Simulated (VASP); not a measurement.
# Cr (P6_3/mmc) in VASP: further runs

The runs below take Cr through single point, with RPBE.

Program: VASP 6.6.1. These are calculated values, not measurements. Logs are shortened: lines on timing, memory, paths and dates and some standing lists are left out, and cuts for length are marked.

### Step 1. The cell of the first run

Symmetry: P6_3/mmc, No. 194, hexagonal system. Conventional cell: a = 2.548 Å, b = 2.548 Å, c = 8.996 Å, α = 90.00°, β = 90.00°, γ = 120.00°. Within 3.4 Å of Cr (site symmetry -3m) lie 12 Cr at 2.55 to 2.69 Å. Within 3.4 Å of Cr (site symmetry -6m2) lie 12 Cr at 2.55 to 2.69 Å.

This isn't the form of Cr at room conditions, which is bcc.

### Step 2. Single point, RPBE, collinear spin, antiferromagnetic start (12.64 Å³/atom)

Input file INCAR:

```
PREC     = Accurate       # precision mode
ENCUT    = 520            # plane-wave cutoff, eV
EDIFF    = 1E-6           # SCF threshold, eV
ISMEAR   = -1             # smearing method
SIGMA    = 0.05           # smearing width, eV
LREAL    = F              # projectors in reciprocal space
LASPH    = T              # aspherical terms in the spheres
NELM     = 150            # most SCF steps
ALGO     = Normal         # electronic algorithm
ISIF     = 2              # what is computed and relaxed
LWAVE    = F              # write WAVECAR
LCHARG   = T              # write CHGCAR
ISPIN    = 2              # spin polarisation
MAGMOM   = 1.5 1.5 -1.5 -1.5 # initial moments
LORBIT   = 11             # projections on sites
LMAXMIX  = 4              # l up to which the mixer works
GGA      = RP             # functional
LELF     = T              # ELF
LVHAR    = T            
NBANDS   = 36             # bands
```

Input file KPOINTS:

```
Automatic mesh
0
Gamma
  16 16 4
```

Input file POSCAR:

```
Cr
1.0
    2.5475680840      0.0000000000      0.0000000000
   -1.2737840420      2.2062586786      0.0000000000
    0.0000000000      0.0000000000      8.9963229759
Cr
4
Direct
    0.0000000000      0.0000000000      1.0000000000
    0.0000000000      0.0000000000      0.5000000000
    0.3333333333      0.6666666667      0.2500000000
    0.6666666667      0.3333333333      0.7500000000
```

Potentials or basis: VASP PAW PBE potentials, release 64 (Cr_pv).

Launch:

```
cat potpaw_PBE.64/Cr_pv/POTCAR > POTCAR
mpirun -np 1 vasp_std > vasp.out
```

OUTCAR:

```text
PREC = Accurate
   ENCUT = 520
   EDIFF = 1E-6
   ISMEAR = -1
   LREAL = F
   LASPH = T
   NELM = 150
   ISIF = 2
   ISPIN = 2
   LORBIT = 11
   GGA = RP

 ion  position               nearest neighbor table
   1  0.000  0.000  0.000-   3 2.69   4 2.69   3 2.69   4 2.69   4 2.69   3 2.69
   2  0.000  0.000  0.500-   3 2.69   4 2.69   3 2.69   4 2.69   4 2.69   3 2.69
   3  0.333  0.667  0.250-   1 2.69   2 2.69   1 2.69   2 2.69   1 2.69   2 2.69
   4  0.667  0.333  0.750-   1 2.69   2 2.69   1 2.69   2 2.69   1 2.69   2 2.69

  LATTYP: Found a hexagonal cell.
 ALAT       =     2.5475680840
 C/A-ratio  =     3.5313376048

  Lattice vectors:

 A1 = (   2.5475680840,   0.0000000000,   0.0000000000)
 A2 = (  -1.2737840420,   2.2062586786,   0.0000000000)
 A3 = (   0.0000000000,   0.0000000000,   8.9963229759)

Analysis of symmetry for initial positions (statically):
=====================================================================
 Subroutine PRICEL returns:
 Original cell was already a primitive cell.

 Routine SETGRP: Setting up the symmetry group for a
 hexagonal supercell.

 Subroutine GETGRP returns: Found 24 space group operations
 (whereof 12 operations were pure point group operations)
 out of a pool of 24 trial point group operations.

The static configuration has the point symmetry D_3d.
 The point group associated with its full space group is D_6h.

Analysis of symmetry for dynamics (positions and initial velocities):
=====================================================================
 Subroutine PRICEL returns:
 Original cell was already a primitive cell.

 Routine SETGRP: Setting up the symmetry group for a
 hexagonal supercell.

 Subroutine GETGRP returns: Found 24 space group operations
 (whereof 12 operations were pure point group operations)
 out of a pool of 24 trial point group operations.

The dynamic configuration has the point symmetry D_3d.
 The point group associated with its full space group is D_6h.

Analysis of structural, dynamic, and magnetic symmetry:
=====================================================================
 Subroutine PRICEL returns:
 Original cell was already a primitive cell.

 Routine SETGRP: Setting up the symmetry group for a
 hexagonal supercell.

 Subroutine GETGRP returns: Found 24 space group operations
 (whereof 12 operations were pure point group operations)
 out of a pool of 24 trial point group operations.

The overall configuration has the point symmetry D_3d.
 The point group associated with its full space group is D_6h.

 Subroutine INISYM returns: Found 24 space group operations
 (whereof 12 operations are pure point group operations),
[... 129 lines left out ...]
   LEPSILON=     F    determine dielectric tensor
   LRPA    =     F    only Hartree local field effects (RPA)
 spin polarized calculation
  energy-cutoff  :      520.00
  volume of cell :       50.56
 maximum number of plane-waves:      1378
 NGX is ok and might be reduce to    20

 number of electron      47.9999996 magnetization      -0.0065535

 number of electron      47.9999996 magnetization       0.0027943

 Free energy of the ion-electron system (eV)
  ---------------------------------------------------
  ext. energy  EPLUGINS =         0.00000000
  ---------------------------------------------------
  free energy    TOTEN  =       -34.38177326 eV

  energy without entropy =      -34.32515470  energy(sigma->0) =      -34.35346398

 E-fermi :   9.6960     XC(G=0): -13.0217

 val. band max:        9.6908012145   @ k =   0.3125   0.2500   0.0000
 cond. band min:       9.7010311746   @ k =   0.3125   0.1250   0.2500
 fundamental gap:      0.0102299601
 Fermi energy:         9.6960212355

 spin component 1

 k-point     1 :       0.0000    0.0000    0.0000
  band No.  band energies     occupation
      1     -33.5923      1.00000
      2     -33.3212      1.00000
      3     -33.3127      1.00000
      4     -33.0337      1.00000
      5     -32.9159      1.00000
      6     -32.9159      1.00000
[... 925 lines left out ...]
     35      13.3642      0.00000
     36      17.1266      0.00000

 [... further k-points ...]

 spin component 2

 k-point     1 :       0.0000    0.0000    0.0000
  band No.  band energies     occupation
      1     -33.5917      1.00000
      2     -33.3205      1.00000
      3     -33.3125      1.00000
      4     -33.0332      1.00000
      5     -32.9153      1.00000
      6     -32.9153      1.00000
[... 925 lines left out ...]
     35      13.3647      0.00000
     36      17.1272      0.00000

 [... further k-points ...]

------------------------ aborting loop because EDIFF is reached ----------------------------------------

  FORCE on cell =-STRESS in cart. coord.  units (eV):
  Direction    XX          YY          ZZ          XY          YZ          ZX
  --------------------------------------------------------------------------------------
  -------------------------------------------------------------------------------------
  Total       -2.7059792     -2.7059792     -2.4922998     -0.0000000      0.0000000      0.0000000
  in kB      -85.7408455    -85.7408455    -78.9702642     -0.0000000      0.0000000      0.0000000
  external PRESSURE =     -83.4839851 kB  Pullay stress =       0.0000000 kB

 VOLUME and BASIS-vectors are now :
 -----------------------------------------------------------------------------
  energy-cutoff  :      520.00
  volume of cell :       50.56
      direct lattice vectors                 reciprocal lattice vectors
     2.547568084  0.000000000  0.000000000     0.392531217  0.226628004  0.000000000
    -1.273784042  2.206258679  0.000000000     0.000000000  0.453256007  0.000000000
     0.000000000  0.000000000  8.996322976     0.000000000  0.000000000  0.111156525

 POSITION                                       TOTAL-FORCE (eV/Angst)
 -----------------------------------------------------------------------------------
      0.00000      0.00000      0.00000        -0.000000     -0.000000      0.000000
      0.00000      0.00000      4.49816        -0.000000     -0.000000      0.000000
     -0.00000      1.47084      2.24908         0.000000     -0.000000     -0.000000
      1.27378      0.73542      6.74724        -0.000000      0.000000      0.000000
 -----------------------------------------------------------------------------------
    total drift:                                0.000000     -0.000000      0.000000

  FREE ENERGIE OF THE ION-ELECTRON SYSTEM (eV)
  ---------------------------------------------------
  free  energy   TOTEN  =       -34.3817732568 eV

  energy  without entropy=      -34.3251546997  energy(sigma->0) =      -34.35346398

 total charge

# of ion       s       p       d       tot
------------------------------------------
    1        0.434   6.338   4.136  10.908
    2        0.434   6.338   4.136  10.908
    3        0.435   6.340   4.129  10.904
    4        0.435   6.340   4.129  10.904
--------------------------------------------------
tot          1.738  25.357  16.529  43.624

 magnetization (x)

# of ion       s       p       d       tot
------------------------------------------
    1       -0.000   0.000   0.000   0.000
    2       -0.000   0.000   0.000   0.000
    3       -0.000   0.000   0.001   0.001
    4       -0.000   0.000   0.001   0.001
--------------------------------------------------
tot         -0.000   0.000   0.002   0.002
```

Run time: 6.6 min. Hardware: 1 thread of Intel Xeon (Emerald Rapids), shared host; peak memory 0.34 GiB.

What came out:

```
Free energy                                           : -34.3818 eV
Pressure                                              : -8.3 GPa
Band gap on the k mesh                                : zero (filled and empty bands overlap)
Net moment                                            : 0.00 μB per cell
Valence electrons inside the program's atomic spheres : Cr 10.91, 10.90 (each value once)
```

Stress tensor (GPa, compression positive):
```
-8.57  0.00  0.00
 0.00 -8.57  0.00
 0.00  0.00 -7.90
```

Caveat: the cell stands under tension; the moments typed at the start vanished in this run; the PAW data sets were made with another functional, which shifts forces and pressure a little.

### Step 3. Single point, RPBE, collinear spin, ferromagnetic start (12.64 Å³/atom)

Input file INCAR:

```
SYSTEM = Cr
PREC     = Accurate       ! precision mode
ENCUT    = 520            ! plane-wave cutoff, eV
EDIFF    = 1E-6           ! SCF threshold, eV
ISMEAR   = -1             ! smearing method
SIGMA    = 0.05           ! smearing width, eV
LREAL    = .False.        ! projectors in reciprocal space
LASPH    = .True.         ! aspherical terms in the spheres
NELM     = 150            ! most SCF steps
ALGO     = Normal         ! electronic algorithm
ISIF     = 2              ! what is computed and relaxed
LWAVE    = .False.        ! write WAVECAR
LCHARG   = .False.        ! write CHGCAR
ISPIN    = 2              ! spin polarisation
MAGMOM   = 1.5 1.5 1.5 1.5 ! initial moments
LORBIT   = 11             ! projections on sites
LMAXMIX  = 4              ! l up to which the mixer works
GGA      = RP             ! functional
NBANDS   = 36             ! bands
```

Input file KPOINTS:

```
regular mesh
0
Gamma
  16 16 4
  0 0 0
```

Input file POSCAR:

```
Cr
1.0
    2.5475680118      0.0000000000      0.0000000000
   -1.2737840059      2.2062586161      0.0000000000
    0.0000000000      0.0000000000      8.9963229171
Cr
4
Direct
    0.0000000000      0.0000000000      1.0000000000
    0.0000000000      1.0000000000      0.5000000000
    0.3333333333      0.6666666667      0.2500000000
    0.6666666667      0.3333333333      0.7500000000
```

Potentials or basis: VASP PAW PBE potentials, release 64 (Cr_pv).

Launch:

```
cat potpaw_PBE.64/Cr_pv/POTCAR > POTCAR
mpirun -np 1 vasp_std > vasp.out
```

OUTCAR:

```text
SYSTEM = Cr
   PREC = Accurate
   ENCUT = 520
   EDIFF = 1E-6
   ISMEAR = -1
   LREAL = .False.
   LASPH = .True.
   NELM = 150
   ISIF = 2
   ISPIN = 2
   LORBIT = 11
   GGA = RP

 ion  position               nearest neighbor table
   1  0.000  0.000  0.000-   3 2.69   4 2.69   4 2.69   3 2.69   4 2.69   3 2.69
   2  0.000  0.000  0.500-   3 2.69   4 2.69   4 2.69   3 2.69   4 2.69   3 2.69
   3  0.333  0.667  0.250-   1 2.69   2 2.69   1 2.69   2 2.69   1 2.69   2 2.69
   4  0.667  0.333  0.750-   1 2.69   2 2.69   1 2.69   2 2.69   1 2.69   2 2.69

  LATTYP: Found a hexagonal cell.
 ALAT       =     2.5475680118
 C/A-ratio  =     3.5313376818

  Lattice vectors:

 A1 = (   2.5475680118,   0.0000000000,   0.0000000000)
 A2 = (  -1.2737840059,   2.2062586161,   0.0000000000)
 A3 = (   0.0000000000,   0.0000000000,   8.9963229171)
[... 2102 lines left out ...]
     0.000000000  0.000000000  8.996322917     0.000000000  0.000000000  0.111156526

 POSITION                                       TOTAL-FORCE (eV/Angst)
 -----------------------------------------------------------------------------------
      0.00000      0.00000      0.00000        -0.000000      0.000000      0.000000
      0.00000      0.00000      4.49816        -0.000000      0.000000      0.000000
     -0.00000      1.47084      2.24908         0.000000      0.000000     -0.000000
      1.27378      0.73542      6.74724        -0.000000      0.000000      0.000000
 -----------------------------------------------------------------------------------
    total drift:                                0.000000     -0.000000      0.000000

  FREE ENERGIE OF THE ION-ELECTRON SYSTEM (eV)
  ---------------------------------------------------
  free  energy   TOTEN  =       -34.3817732089 eV

  energy  without entropy=      -34.3251547308  energy(sigma->0) =      -34.35346397

 total charge

# of ion       s       p       d       tot
------------------------------------------
    1        0.434   6.338   4.136  10.908
    2        0.434   6.338   4.136  10.908
    3        0.435   6.340   4.129  10.904
    4        0.435   6.340   4.129  10.904
--------------------------------------------------
tot          1.738  25.357  16.529  43.624

 magnetization (x)

# of ion       s       p       d       tot
------------------------------------------
    1       -0.000   0.000   0.000   0.000
    2       -0.000   0.000   0.000   0.000
    3       -0.000  -0.000  -0.000  -0.000
    4       -0.000  -0.000  -0.000  -0.000
--------------------------------------------------
tot         -0.000   0.000   0.000   0.000
```

OSZICAR:

```text
N       E                     dE             d eps       ncg     rms          rms(c)
DAV:   1     0.601209119670E+03    0.60121E+03   -0.26582E+04 12984   0.164E+03
DAV:   2    -0.890402240415E+01   -0.61011E+03   -0.58732E+03 13072   0.503E+02
DAV:   3    -0.390418855049E+02   -0.30138E+02   -0.28365E+02 13936   0.130E+02
[... 11 lines left out ...]
DAV:  15    -0.343817262952E+02   -0.26869E-03   -0.19423E-04 16832   0.159E-01    0.399E-02
DAV:  16    -0.343817574229E+02   -0.31128E-04   -0.52070E-05 14468   0.561E-02    0.196E-02
DAV:  17    -0.343817688835E+02   -0.11461E-04   -0.17518E-05 14184   0.380E-02    0.105E-02
DAV:  18    -0.343817722084E+02   -0.33249E-05   -0.93693E-06 13508   0.302E-02    0.539E-03
DAV:  19    -0.343817734871E+02   -0.12787E-05   -0.24814E-06  8536   0.119E-02    0.271E-03
DAV:  20    -0.343817732089E+02    0.27816E-06   -0.56272E-07  7020   0.578E-03
   1 F= -.34381773E+02 E0= -.34353464E+02  d E =-.566185E-01  mag=     0.0002
```

It took 6.1 min on 1 thread of Intel Xeon (Emerald Rapids), shared host; peak memory 0.34 GiB.

Results:

```yaml
Free_energy: -34.3818 eV
Pressure: -8.3 GPa
Band_gap_on_the_k_mesh: zero (filled and empty bands overlap)
Net_moment: 0.00 μB per cell
Valence_electrons_inside_the_program's_atomic_spheres: Cr 10.91, 10.90 (each value once)
```

Caveat: the cell stands under tension; the moments typed at the start vanished in this run; the PAW data sets were made with another functional, which shifts forces and pressure a little.
